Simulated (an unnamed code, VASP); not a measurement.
One calculation of MgSe, two programs

```xyz
2
Lattice="0.0000 2.9684 2.9684 2.9684 0.0000 2.9684 2.9684 2.9684 0.0000" Properties=species:S:1:pos:R:3 pbc="T T T"
Mg    0.0000    0.0000    0.0000
Se    1.4842    1.4842    1.4842
```

Alike in both runs: functional PBEsol; k mesh 8 × 8 × 8; occupations gaussian, width 0.02 eV; no spin polarisation.

The unnamed code relaxed the structure, and its values are those at the end. VASP's run is a single point on that final structure, the one shown.

|  | VASP | unnamed code |
| --- | --- | --- |
| version | VASP 6.6.1 | unnamed code |
| potentials or method | VASP PAW PBE potentials, release 64 (Mg, Se), cutoff 600 eV | scalar-relativistic, plane waves, PAW |
| valence electrons in the cell | 8 | 26 |

```csv
,VASP,unnamed code,unnamed code less VASP
gap on the k mesh at the Fermi level (eV),2.52,2.52,-0.002
least direct gap on the mesh (eV),2.52,2.52,-0.002
pressure (GPa),0.0,0.0,0.00
```

VASP's potentials were made for PBE, not for PBEsol, and the unnamed code warns of the same on its side. The functional is the same, so the differences come from potentials, cutoffs and numerics. VASP's potentials hold 8 valence electrons a cell and the unnamed code's 26, so a difference there can come from the potentials and not from the codes.

How long it took:

- unnamed code: 3.7 s of wall time on 2 threads of an AMD EPYC 7R13 (Zen 3), started by `dft run input.yaml --threads 2 --pin off --max-ram 32768MiB --backend cpu --events-out ev --progress --plain --runs-dir out`.

Each time is that of a single run on a shared host, so it is rough. The unnamed code's time covers its whole relaxation, of 4 steps. The unnamed code was a development build. These times show the scale of the cost.
